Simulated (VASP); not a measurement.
Crystal: BiPt3.

```
Bi Pt
1.0
     4.19000    0.00000    0.00000
     0.00000    4.19000    0.00000
     0.00000    0.00000    4.19000
Bi Pt
1 3
Direct
  0.00000 0.00000 0.00000
  0.00000 0.50000 0.50000
  0.50000 0.00000 0.50000
  0.50000 0.50000 0.00000
```

* Program: VASP 6.6.1
* Task: relaxation of cell and atoms
* Functional: LDA
* Potentials or basis: VASP PAW LDA potentials, release 64 (Bi_d, Pt)
* Cutoff: 500 eV
* k mesh: 4 × 4 × 4
* Occupations: methfessel-paxton, width 0.05 eV
* Spin: no spin polarisation

At the start: pressure -11.9 GPa; volume 18.39 Å³/atom.

Problem. Where does the relaxation end?

Solution. Over 7 steps the energy falls by 48.7 meV/atom and the volume is 17.16 Å³/atom (-6.7 %); space group Pm-3m (No. 221, to 0.1 Å) before and after.

The path:
```tsv
step	energy change (eV)	largest force (eV/Å)	pressure (GPa)	volume (Å³)
1	0.0000	0.0000	-11.86	73.56
2	0.7037	0.0000	37.96	60.00
3	-0.1943	0.0000	-0.61	68.85
4	-0.1947	0.0000	-0.12	68.69
5	-0.1947	0.0000	0.16	68.59
6	-0.1947	0.0000	-0.26	68.73
7	-0.1947	0.0000	-0.01	68.65
```

Final structure:
```
Bi Pt
1.0
     4.09457    0.00000    0.00000
     0.00000    4.09457    0.00000
     0.00000    0.00000    4.09457
Bi Pt
1 3
Cartesian
  0.0000 0.0000 0.0000
  0.0000 2.0473 2.0473
  2.0473 0.0000 2.0473
  2.0473 2.0473 0.0000
```

Caveat: the k points lie up to 0.38 Å⁻¹ apart in the final cell, too coarse for converged energies and pressures of a metal.

Cost: the LDA cell relaxation behind this (4 atoms in its input) took 71 s of wall time on one MPI rank of Intel Xeon 8481C. The command was `mpirun -np 1 vasp_std > vasp.out`. The host was shared, so the time is rough.
